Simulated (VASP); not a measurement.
# GaSb (F-43m) in VASP: further runs

The runs below take GaSb through relaxation of cell and atoms, single point, with PBE.

Everything below comes from runs of VASP 6.6.1. Logs are shortened: lines on timing, memory, paths and dates and some standing lists are left out, and cuts for length are marked.

### 1 The cell of the first run

The structure is cubic, space group F-43m (No. 216). Conventional cell: a = 6.137 Å, b = 6.137 Å, c = 6.137 Å, α = 90.00°, β = 90.00°, γ = 90.00°. Within 3.5 Å of Ga (site symmetry -43m) lie 4 Sb at 2.66 Å. Sb (site symmetry -43m) has 4 Ga at 2.66 Å within 3.5 Å.

### 2 Relaxation of cell and atoms, PBE

Contents of INCAR:

```
  PREC = Accurate
  ENCUT = 500
  EDIFF = 1E-7
  ISMEAR = 0
  SIGMA = 0.1
  LREAL = False
  LASPH = True
  NELM = 120
  ALGO = Normal
  ISIF = 3
  LWAVE = False
  LCHARG = False
  GGA = PE
  IBRION = 2
  NSW = 100
  EDIFFG = -0.002
  GGA_COMPAT = False
  NELMIN = 4
```

Contents of KPOINTS:

```
Automatic mesh
0
Gamma
  12 12 12
```

Contents of POSCAR:

```
GaSb
1.0
    0.0000000000      3.0686043200      3.0686043200
    3.0686043200      0.0000000000      3.0686043200
    3.0686043200      3.0686043200      0.0000000000
Ga Sb
1 1
Direct
    0.0000000000      0.0000000000      0.0000000000
    0.7500000000      0.7500000000      0.7500000000
```

Potentials or basis: VASP PAW PBE potentials, release 64 (Ga_d, Sb).

Command:

```console
$ cat potpaw_PBE.64/Ga_d/POTCAR potpaw_PBE.64/Sb/POTCAR > POTCAR
$ mpirun -np 1 vasp_std > vasp.out
```

OUTCAR:

```text
PREC = Accurate
   ENCUT = 500
   EDIFF = 1E-7
   ISMEAR = 0
   LREAL = False
   LASPH = True
   NELM = 120
   ISIF = 3
   GGA = PE
   IBRION = 2
   NSW = 100
   EDIFFG = -0.002
   NELMIN = 4

 ion  position               nearest neighbor table
   1  0.000  0.000  0.000-   2 2.66   2 2.66   2 2.66   2 2.66
   2  0.750  0.750  0.750-   1 2.66   1 2.66   1 2.66   1 2.66

  LATTYP: Found a face centered cubic cell.
 ALAT       =     6.1372086400

  Lattice vectors:

 A1 = (   0.0000000000,   3.0686043200,   3.0686043200)
 A2 = (   3.0686043200,   0.0000000000,   3.0686043200)
 A3 = (   3.0686043200,   3.0686043200,   0.0000000000)

Analysis of symmetry for initial positions (statically):
=====================================================================
 Subroutine PRICEL returns:
 Original cell was already a primitive cell.

 Routine SETGRP: Setting up the symmetry group for a
 face centered cubic supercell.

 Subroutine GETGRP returns: Found 24 space group operations
 (whereof 24 operations were pure point group operations)
 out of a pool of 48 trial point group operations.

The static configuration has the point symmetry T_d .

Analysis of symmetry for dynamics (positions and initial velocities):
=====================================================================
 Subroutine PRICEL returns:
 Original cell was already a primitive cell.

 Routine SETGRP: Setting up the symmetry group for a
 face centered cubic supercell.

 Subroutine GETGRP returns: Found 24 space group operations
 (whereof 24 operations were pure point group operations)
 out of a pool of 48 trial point group operations.

The dynamic configuration has the point symmetry T_d .

 Subroutine INISYM returns: Found 24 space group operations
 (whereof 24 operations are pure point group operations),
 and found     1 'primitive' translations

----------------------------------------------------------------------------------------

                                     Primitive cell

  volume of cell :      57.7900

  direct lattice vectors                    reciprocal lattice vectors
     0.000000000  3.068604320  3.068604320    -0.162940525  0.162940525  0.162940525
     3.068604320  0.000000000  3.068604320     0.162940525 -0.162940525  0.162940525
     3.068604320  3.068604320  0.000000000     0.162940525  0.162940525 -0.162940525

  length of vectors
     4.339661847  4.339661847  4.339661847     0.282221269  0.282221269  0.282221269

  position of ions in fractional coordinates (direct lattice)
     0.000000000  0.000000000  0.000000000
     0.750000000  0.750000000  0.750000000

  ion indices of the primitive-cell ions
   primitive index   ion index
                 1           1
                 2           2

----------------------------------------------------------------------------------------

 KPOINTS: Automatic mesh

Automatic generation of k-mesh.
 Grid dimensions read from file:
 generate k-points for:   12   12   12

 Generating k-lattice:

  Cartesian coordinates                     Fractional coordinates (reciprocal lattice)
    -0.013578377  0.013578377  0.013578377     0.083333333  0.000000000  0.000000000
     0.013578377 -0.013578377  0.013578377     0.000000000  0.083333333  0.000000000
     0.013578377  0.013578377 -0.013578377     0.000000000  0.000000000  0.083333333

  Length of vectors
     0.023518439  0.023518439  0.023518439

  Shift w.r.t. Gamma in fractional coordinates (k-lattice)
     0.000000000  0.000000000  0.000000000

 Subroutine IBZKPT returns following result:
 ===========================================

 Found     72 irreducible k-points:

 Following reciprocal coordinates:
            Coordinates               Weight
  0.000000  0.000000  0.000000      1.000000
  0.083333  0.000000  0.000000      8.000000
  0.166667  0.000000  0.000000      8.000000
  0.250000  0.000000  0.000000      8.000000
  0.333333  0.000000  0.000000      8.000000
  0.416667  0.000000  0.000000      8.000000
[... 16 lines left out ...]
  0.500000  0.166667  0.000000     24.000000
 -0.416667  0.166667  0.000000     24.000000
 [... further k-points ...]
   k-points           NKPTS =     72   k-points in BZ     NKDIM =     72   number of bands    NBANDS=     13
   number of dos      NEDOS =    301   number of ions     NIONS =      2
   total plane-waves  NPLWV =  32768
   dimension x,y,z NGX =    32 NGY =   32 NGZ =   32
   dimension x,y,z NGXF=    64 NGYF=   64 NGZF=   64
   ions per type =               1   1
   NGX,Y,Z   is equivalent  to a cutoff of  12.26, 12.26, 12.26 a.u.
   NGXF,Y,Z  is equivalent  to a cutoff of  24.52, 24.52, 24.52 a.u.
 SYSTEM =  unknown system
   PREC   = accura    normal or accurate (medium, high low for compatibility)
   ISTART =      0    job   : 0-new  1-cont  2-samecut
   ICHARG =      2    charge: 1-file 2-atom 10-const
   ISPIN  =      1    spin polarized calculation?
   LNONCOLLINEAR =      F non collinear calculations
   LSORBIT =      F    spin-orbit coupling
   LASPH  =      T    aspherical Exc in radial PAW
   ENCUT  =  500.0 eV  36.75 Ry    6.06 a.u.   7.91  7.91  7.91*2*pi/ulx,y,z
   NELM   =    120;   NELMIN=  4; NELMDL= -5     # of ELM steps
   EDIFF  = 0.1E-06   stopping-criterion for ELM
   LREAL  =      F    real-space projection
   EDIFFG = -.2E-02   stopping-criterion for IOM
   NSW    =    100    number of steps for IOM
   IBRION =      2    ionic relax: 0-MD 1-quasi-New 2-CG
   NFREE  =      1    steps in history (QN), initial steepest desc. (CG)
   ISIF   =      3    stress and relaxation
   ISYM   =      2    0-nonsym 1-usesym 2-fastsym
   POTIM  = 0.5000    time-step for ionic-motion
   TEBEG  =    0.0;   TEEND  =   0.0 temperature during run
   PSTRESS=    0.0 pullay stress
   NELECT =      18.0000    total number of electrons
   NUPDOWN=      -1.0000    fix difference up-down
   EMIN   =  10.00;   EMAX   =-10.00  energy-range for DOS
   EFERMI =   0.00;   METHOD = LEGACY
   ISMEAR =     0;   SIGMA  =   0.10  broadening in eV -4-tet -1-fermi 0-gaus
   EFERMI_NEDOS =   21; number of points for ismear=-14 and -15
   IALGO  =     38    algorithm
   IMIX   =      4    mixing-type and parameters
     AMIX     =   0.40;   BMIX     =  1.00
     AMIX_MAG =   1.60;   BMIX_MAG =  1.00
  volume/ion in A,a.u.               =      28.89       194.99
  Fermi-wavevector in a.u.,A,eV,Ry     =   1.109723  2.097073 16.755387  1.231486
  Thomas-Fermi vector in A             =   2.246267
   LORBIT       =      0    0 simple, 1 ext, 2 COOP (PROOUT), +10 PAW based schemes
   GGA     = PE    functional components
   LHFCALC =     F    Hartree Fock is set to
   AEXX    =    0.0000 exact exchange contribution
   IVDW    =     0    specifies the selected vdW correction
   LEPSILON=     F    determine dielectric tensor
   LRPA    =     F    only Hartree local field effects (RPA)
 conjugate gradient relaxation of ions
 non-spin polarized calculation
 Gauss-broadening in eV      SIGMA  =   0.10
  energy-cutoff  :      500.00
  volume of cell :       57.79
 maximum number of plane-waves:      1484
   NGX = 15   NGY = 15   NGZ = 15

--------------------------------------- Ionic step        1  -------------------------------------------

 number of electron      17.9999990 magnetization

 Free energy of the ion-electron system (eV)
  ---------------------------------------------------
  ext. energy  EPLUGINS =         0.00000000
  ---------------------------------------------------
  free energy    TOTEN  =        -7.35995864 eV

  energy without entropy =       -7.35982463  energy(sigma->0) =       -7.35989163

------------------------ aborting loop because EDIFF is reached ----------------------------------------

  FORCE on cell =-STRESS in cart. coord.  units (eV):
  Direction    XX          YY          ZZ          XY          YZ          ZX
  --------------------------------------------------------------------------------------
  -------------------------------------------------------------------------------------
  Total        0.6848232      0.6848232      0.6848232      0.0000000      0.0000000      0.0000000
  in kB       18.9861268     18.9861268     18.9861268      0.0000000      0.0000000      0.0000000
  external PRESSURE =      18.9861268 kB  Pullay stress =       0.0000000 kB
[... 89 lines left out ...]
  FREE ENERGIE OF THE ION-ELECTRON SYSTEM (eV)
  ---------------------------------------------------
  free  energy   TOTEN  =        -7.3728758298 eV

  energy  without entropy=       -7.3727388020  energy(sigma->0) =       -7.37280732

[... ionic steps 4 to 9 ...]

--------------------------------------- Ionic step       10  -------------------------------------------

 number of electron      18.0000015 magnetization

------------------------ aborting loop because EDIFF is reached ----------------------------------------

  FORCE on cell =-STRESS in cart. coord.  units (eV):
  Direction    XX          YY          ZZ          XY          YZ          ZX
  --------------------------------------------------------------------------------------
  -------------------------------------------------------------------------------------
  Total        0.0095668      0.0095668      0.0095668      0.0000000      0.0000000     -0.0000000
  in kB        0.2553807      0.2553807      0.2553807      0.0000000      0.0000000     -0.0000000
  external PRESSURE =       0.2553807 kB  Pullay stress =       0.0000000 kB
[... 57 lines left out ...]
  energy  without entropy=       -7.3727370416  energy(sigma->0) =       -7.37280552

--------------------------------------- Ionic step       12  -------------------------------------------

 number of electron      18.0000015 magnetization

 Free energy of the ion-electron system (eV)
  ---------------------------------------------------
  ext. energy  EPLUGINS =         0.00000000
  ---------------------------------------------------
  free energy    TOTEN  =        -7.37287533 eV

  energy without entropy =       -7.37273834  energy(sigma->0) =       -7.37280683

 E-fermi :   4.4444     XC(G=0):  -8.8832

 val. band max:        4.3948423066   @ k =   0.0000   0.0000   0.0000
 cond. band min:       4.7036390489   @ k =   0.5000   0.0000   0.0000
 fundamental gap:      0.3087967423
 Fermi energy:         4.4444153173

 k-point     1 :       0.0000    0.0000    0.0000
  band No.  band energies     occupation
      1     -10.5513      2.00000
      2     -10.5513      2.00000
      3     -10.5513      2.00000
      4     -10.5085      2.00000
      5     -10.5085      2.00000
      6      -6.7606      2.00000
      7       4.0993      2.00000
      8       4.3948      1.51674
      9       4.3948      1.51674
     10       4.3948      1.51674
     11       7.1833      0.00000
     12       7.1833      0.00000
     13       7.1833      0.00000
[... 353 lines left out ...]
 k-point    24 :      -0.4167    0.1667    0.0000
  band No.  band energies     occupation
      1     -10.5764      2.00000
      2     -10.5403      2.00000
      3     -10.5396      2.00000
      4     -10.5097      2.00000
      5     -10.5084      2.00000
      6      -5.0761      2.00000
      7      -1.6926      2.00000
      8       1.8043      2.00000
      9       3.0233      2.00000
     10       6.0030      0.00000
     11       8.1421      0.00000
     12       8.9057      0.00000
     13      11.1421      0.00000

 [... further k-points ...]

------------------------ aborting loop because EDIFF is reached ----------------------------------------

  FORCE on cell =-STRESS in cart. coord.  units (eV):
  Direction    XX          YY          ZZ          XY          YZ          ZX
  --------------------------------------------------------------------------------------
  -------------------------------------------------------------------------------------
  Total        0.0015205      0.0015205      0.0015205     -0.0000000      0.0000000      0.0000000
  in kB        0.0405752      0.0405752      0.0405752     -0.0000000      0.0000000      0.0000000
  external PRESSURE =       0.0405752 kB  Pullay stress =       0.0000000 kB
[... 17 lines left out ...]
  FREE ENERGIE OF THE ION-ELECTRON SYSTEM (eV)
  ---------------------------------------------------
  free  energy   TOTEN  =        -7.3728753302 eV

  energy  without entropy=       -7.3727383352  energy(sigma->0) =       -7.37280683

 reached required accuracy - stopping structural energy minimisation
```

Wall time 4.3 min (1 thread of Intel Xeon 8481C, shared host); peak memory 0.22 GiB.

Results:

* Free energy: -7.3729 eV
* Relaxed volume: 30.02 Å³/atom
* Relaxed cell: a = 4.395 Å, b = 4.395 Å, c = 4.395 Å, α = 60.00°, β = 60.00°, γ = 60.00°
* Space group after relaxing (to 0.1 Å): F-43m (No. 216)
* Energy gained by relaxing: 6.5 meV/atom
* Ionic steps: 12
* Pressure after relaxing: 0.0 GPa
* Band gap on the k mesh: zero (filled and empty bands touch)

Step by step:
```tsv
step	energy change (eV)	largest force (eV/Å)	pressure (GPa)	volume (Å³)
1	0.0000	0.0000	1.90	57.79
2	-0.0120	0.0000	-0.47	60.70
3	-0.0129	0.0000	-0.02	60.05
4	-0.0129	0.0000	0.06	60.01
5	-0.0129	0.0000	0.03	60.01
6	-0.0129	0.0000	0.03	60.01
7	-0.0129	0.0000	0.03	60.01
8	-0.0129	0.0000	0.03	60.01
9	-0.0129	0.0000	0.03	60.02
10	-0.0129	0.0000	0.03	60.02
11	-0.0129	0.0000	0.02	60.03
12	-0.0129	0.0000	0.00	60.04
```

Final structure:
```cif
data_structure
_symmetry_space_group_name_H-M 'P 1'
_symmetry_Int_Tables_number 1
_cell_length_a 4.3953
_cell_length_b 4.3953
_cell_length_c 4.3953
_cell_angle_alpha 60.000
_cell_angle_beta 60.000
_cell_angle_gamma 60.000
_cell_volume 60.04
loop_
_atom_site_label
_atom_site_type_symbol
_atom_site_fract_x
_atom_site_fract_y
_atom_site_fract_z
_atom_site_occupancy
Ga1 Ga 0.00000 0.00000 0.00000 1
Sb1 Sb 0.75000 0.75000 0.75000 1
```

Caveat: semilocal functionals underestimate gaps, and a narrow one can read as zero; spin-orbit coupling is left out, which moves the levels of the heavy elements.

### 3 Single point, PBE

This run uses another cell than the first one, of 29.99 Å³/atom.

Contents of INCAR:

```
SYSTEM = GaSb
  ALGO = Normal
  EDIFF = 1E-6
  ENCUT = 500
  GGA = PE
  GGA_COMPAT = .False.
  ISIF = 2
  ISMEAR = 0
  LASPH = .True.
  LCHARG = .False.
  LREAL = .False.
  LWAVE = .False.
  NBANDS = 16
  NELM = 120
  PREC = Accurate
  SIGMA = 0.1
```

Contents of KPOINTS:

```
k-points
0
Gamma
  12 12 12
  0 0 0
```

Contents of POSCAR:

```
GaSb
1.0
    0.0000000000      3.1070296527      3.1070296527
    3.1070296527      0.0000000000      3.1070296527
    3.1070296527      3.1070296527      0.0000000000
Ga Sb
1 1
Direct
    0.0000000000      0.0000000000      0.0000000000
    0.7500000000      0.7500000000      0.7500000000
```

Potentials or basis: VASP PAW PBE potentials, release 64 (Ga_d, Sb).

Command:

```console
$ cat potpaw_PBE.64/Ga_d/POTCAR potpaw_PBE.64/Sb/POTCAR > POTCAR
$ mpirun -np 1 vasp_std > vasp.out
```

Wall time 32 s (1 thread of Intel Xeon 8481C, shared host); peak memory 0.22 GiB.

It converged, with:

* Free energy: -7.3730 eV
* Pressure: 0.1 GPa
* Band gap on the k mesh: zero (filled and empty bands touch)

Levels at points of the mesh, in eV from the Fermi level:
| k point | band 6 | band 7 | band 8 | band 9 | band 10 | band 11 | band 12 | band 13 |
| --- | --- | --- | --- | --- | --- | --- | --- | --- |
| (0.00, 0.00, 0.00) | -11.21 | -0.34 | -0.05 | -0.05 | -0.05 | 2.74 | 2.74 | 2.74 |
| (0.50, 0.00, 0.00) | -9.70 | -6.19 | -1.13 | -1.13 | 0.26 | 3.70 | 3.70 | 6.44 |
| (0.50, 0.50, 0.00) | -8.94 | -6.65 | -2.46 | -2.46 | 0.90 | 1.29 | 8.33 | 8.33 |

Caveat: semilocal functionals underestimate gaps, and a narrow one can read as zero; spin-orbit coupling is left out, which moves the levels of the heavy elements.

The gap in the log of VASP goes by the Fermi energy; the results here count the filled bands.